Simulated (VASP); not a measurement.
Input of a VASP 6.6.1 run:

INCAR

```
SYSTEM = Bi
ALGO     = Normal         ! electronic algorithm
EDIFF    = 1E-6           ! SCF threshold, eV
ENCUT    = 520            ! plane-wave cutoff, eV
GGA      = PE             ! functional
ISIF     = 2              ! what is computed and relaxed
ISMEAR   = -1             ! smearing method
LASPH    = .TRUE.         ! aspherical terms in the spheres
LCHARG   = .TRUE.         ! write CHGCAR
LELF     = .TRUE.         ! ELF
LREAL    = .FALSE.        ! projectors in reciprocal space
LVHAR    = .TRUE.       
LWAVE    = .FALSE.        ! write WAVECAR
NBANDS   = 22             ! bands
NELM     = 100            ! most SCF steps
PREC     = Accurate       ! precision mode
SIGMA    = 0.03           ! smearing width, eV
```

Contents of KPOINTS:

```
k-points
0
G
  11 11 11
  0 0 0
```

File POSCAR:

```
Bi
1.0
    2.2729996784      1.3123169762      3.9540000000
   -2.2729996784      1.3123169762      3.9540000000
    0.0000000000     -2.6246339523      3.9540000000
Bi
2
Direct
    0.2338900000      0.2338900000      0.2338900000
    0.7661100000      0.7661100000      0.7661100000
```

Potentials or basis: VASP PAW PBE potentials, release 64 (Bi_d).

The run is started by

```bash
$ cat potpaw_PBE.64/Bi_d/POTCAR > POTCAR
$ mpirun -np 1 vasp_std > vasp.out
```

(1) What does it give for the band gap on the k mesh?

(2) Estimate the largest force.

(3) What does it give for the pressure?

Answers

(1) zero (bands 15 and 16 overlap by 0.05 eV).

(2) 0.198 eV/Å.

(3) 1.7 GPa.

Caveat: spin-orbit coupling is left out, which moves the levels of the heavy elements.

The PBE single point behind this (2 atoms in its input) needed 2.4 min on one MPI rank of Intel Xeon Platinum 8488C (Sapphire Rapids). The host was shared with other jobs, which can slow a run.
